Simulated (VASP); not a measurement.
The system is TiSi6Mo.

```
CELL_PARAMETERS angstrom
3.65000 0.00000 0.00000
0.00000 1.85000 8.70000
0.00000 -1.85000 8.70000
ATOMIC_POSITIONS crystal
Ti 0.00000 0.08300 0.08300
Si 0.00000 0.68200 0.68200
Si 0.00000 0.81800 0.81800
Si 0.50000 0.31800 0.31800
Si 0.50000 0.18200 0.18200
Si 0.00000 0.45500 0.45500
Si 0.50000 0.54500 0.54500
Mo 0.50000 0.91700 0.91700
```

```yaml
Program: VASP 6.6.1
Task: relaxation of cell and atoms
Functional: PBE
Potentials_or_basis: VASP PAW PBE potentials, release 64 (Ti_sv, Si, Mo_sv)
Cutoff: 600 eV
k_mesh: 5 × 5 × 5
Occupations: gaussian, width 0.2 eV
Spin: no spin polarisation
```

At the start: pressure 2.1 GPa; volume 14.69 Å³/atom.

Where does the relaxation end?

Over 23 steps the energy falls by 33.5 meV/atom and the volume is 14.67 Å³/atom (-0.1 %); space group Amm2 (No. 38, to 0.1 Å) before and after.

The path:
```
step  energy change (eV)  largest force (eV/Å)  pressure (GPa)  volume (Å³)
   1              0.0000                1.1402            2.11       117.49
   2             -0.0875                0.3346           -2.77       120.78
   3             -0.0915                0.2664           -1.98       120.18
   4             -0.1179                0.1308            0.54       117.88
   5             -0.1180                0.1162            0.41       118.01
   6             -0.1244                0.1466            0.18       118.25
   7             -0.1368                0.2519           -0.48       118.94
   8             -0.1133                0.7403           -1.70       120.24
   9             -0.1378                0.3332           -0.68       119.14
  10             -0.1412                0.3472           -0.60       119.09
  11             -0.1499                0.3890           -0.35       118.94
  12             -0.1568                0.4720            0.11       118.61
  13             -0.1661                0.4233            0.02       118.61
  14             -0.1842                0.3819           -0.20       118.60
  15             -0.1557                0.9644           -0.42       118.49
  16             -0.1861                0.4252           -0.27       118.58
  17             -0.2069                0.4424           -0.23       118.31
  18             -0.2394                0.4610            0.08       117.45
  19             -0.2600                0.2030           -0.14       117.31
  20             -0.2623                0.2234           -0.20       117.24
  21             -0.2667                0.1063            0.23       116.87
  22             -0.2672                0.0921            0.43       116.70
  23             -0.2684                0.0638           -0.35       117.33
```

Final structure:
```
CELL_PARAMETERS angstrom
3.90024 0.00000 0.00000
0.00000 1.71862 8.75211
0.00000 -1.71862 8.75211
ATOMIC_POSITIONS crystal
Ti 0.00000 0.07774 0.07774
Si 0.00000 0.68891 0.68891
Si 0.00000 0.82553 0.82553
Si 0.50000 0.31298 0.31298
Si 0.50000 0.17952 0.17952
Si 0.00000 0.45478 0.45478
Si 0.50000 0.54168 0.54168
Mo 0.50000 0.91886 0.91886
```

Caveat: the relaxation stopped at a loose force limit of 0.08 eV/Å, so its end isn't a converged minimum.

The PBE cell relaxation behind this (8 atoms in its input) took 69 min (wall time) on one MPI rank of Intel Xeon Platinum 8375C (Ice Lake). The command was `mpirun -np 1 vasp_std > vasp.out`. The host was shared with other jobs.
